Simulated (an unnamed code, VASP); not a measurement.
**One calculation of H2Se, two programs**

```xyz
6
Lattice="5.9391 0.0000 0.0000 0.0000 5.9391 0.0000 0.0000 0.0000 2.9177" Properties=species:S:1:pos:R:3 pbc="T T T"
H     2.2697    2.2697    0.0000
H     0.6998    5.2392    1.4589
H     3.6694    3.6694    0.0000
H     5.2392    0.6998    1.4589
Se    0.0000    0.0000    0.0000
Se    2.9695    2.9695    1.4589
```

Alike in both runs: task relaxation of cell and atoms; functional PBE; k mesh 6 × 6 × 12; occupations gaussian, width 0.1 eV; no spin polarisation.

|  | VASP | unnamed code |
| --- | --- | --- |
| version | VASP 6.6.1 | unnamed code |
| potentials or method | VASP PAW PBE potentials, release 64 (H, Se), cutoff 600 eV | scalar-relativistic, plane waves, PAW |
| valence electrons in the cell | 16 | 36 |

|  | VASP | unnamed code | unnamed code less VASP |
| --- | --- | --- | --- |
| gap on the k mesh at the Fermi level, each at its own relaxed structure (eV) | none | none | - |
| relaxed volume (Å³/atom) | 13.99 | 14.13 | +0.141 |
| relaxed cell length with the largest relative difference (Å) | 5.272 | 5.299 | +0.0272 |

A gap of «none» marks a metal or a gap that the smearing closes. VASP's potentials hold 16 valence electrons a cell and the unnamed code's 36, so a difference there can come from the potentials and not from the codes.

Noted on VASP's run: the volume moved by over 15 %.

How long it took:

- unnamed code: 67 s of wall time on 1 thread of an Intel Xeon 6975P-C (Granite Rapids), started by `dft run input.yaml --threads 1 --pin off --max-ram 2560MiB --backend cpu --events-out ev --progress --plain --runs-dir out`.

Each time is that of a single run on a shared host, so it is rough. The unnamed code's time covers its whole relaxation, of 14 steps. The unnamed code was a development build.
